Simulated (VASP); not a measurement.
Input of a VASP 6.6.1 run:

The input INCAR:

```
SYSTEM = ScAl2
  ALGO = Normal
  EDIFF = 1E-6
  ENCUT = 520
  GGA = PS
  ISIF = 2
  ISMEAR = 1
  LASPH = .TRUE.
  LCHARG = .FALSE.
  LREAL = .FALSE.
  LWAVE = .FALSE.
  NBANDS = 26
  NELM = 60
  PREC = Accurate
  SIGMA = 0.05
```

File KPOINTS:

```
k-points
0
G
  8 8 8
  0 0 0
```

File POSCAR:

```
ScAl2
1.0
    0.0000000000      3.7776526849      3.7776526849
    3.7776526849      0.0000000000      3.7776526849
    3.7776526849      3.7776526849      0.0000000000
Sc Al
2 4
Direct
    0.5000000000      0.5000000000      0.5000000000
    0.7500000000      0.7500000000      0.7500000000
    0.1250000000      0.1250000000      0.1250000000
    0.6250000000      0.1250000000      0.1250000000
    0.1250000000      0.6250000000      0.1250000000
    0.1250000000      0.1250000000      0.6250000000
```

Potentials or basis: VASP PAW PBE potentials, release 64 (Sc_sv, Al).

Command:

```sh
$ cat potpaw_PBE.64/Sc_sv/POTCAR potpaw_PBE.64/Al/POTCAR > POTCAR
$ mpirun -np 1 vasp_std > vasp.out
```

Question: Estimate the band gap on the k mesh.

Answer: Zero (bands 17 and 18 overlap by 2.36 eV).

Question: Predict the pressure.

Answer: -0.9 GPa.

Caveat: the PAW data sets were made with another functional, which shifts forces and pressure a little.

The PBEsol single point behind this (6 atoms in its input) took 33 s (wall time) on one MPI rank of Intel Xeon 6975P-C (Granite Rapids). The host was shared with other jobs, which can slow a run.
